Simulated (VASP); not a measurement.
Input of a VASP 6.6.1 run:

INCAR

```
SYSTEM = CO
PREC = Accurate
ENCUT = 1000
EDIFF = 1E-6
ISMEAR = 0
SIGMA = 0.005
LREAL = .False.
LASPH = .True.
NELM = 120
ALGO = Normal
ISIF = 2
LWAVE = .False.
LCHARG = .True.
GGA = PE
IVDW = 12
LELF = .True.
LVHAR = .True.
ISYM = 0
NBANDS = 12
GGA_COMPAT = .False.
NELMDL = -8
```

KPOINTS

```
regular mesh
0
Gamma
  1 1 1
  0 0 0
```

The input POSCAR:

```
CO
1.0
   15.0000000000      0.0000000000      0.0000000000
    0.0000000000     15.5000000000      0.0000000000
    0.0000000000      0.0000000000     16.0000000000
C O
1 1
Direct
    0.5018288959      0.4990307551      0.4645799185
    0.4981711041      0.5009692449      0.5354200815
```

Potentials or basis: VASP PAW PBE potentials, release 64 (C_h, O_h).

Launch:

```sh
$ cat potpaw_PBE.64/C_h/POTCAR potpaw_PBE.64/O_h/POTCAR > POTCAR
$ mpirun -np 1 vasp_gam > vasp.out
```

Q: Predict the gap between the frontier levels.

A: 6.98 eV.

Q: Predict the largest force.

A: 0.042 eV/Å.

Forces on the atoms (eV/Å):
```
C    0.002 -0.001 -0.042
O   -0.002  0.001  0.042
```

The PBE+D3(BJ) single point behind this (2 atoms in its input) needed 14 min on one MPI rank of Intel Xeon Platinum 8488C (Sapphire Rapids). The host was shared, so the time is rough.
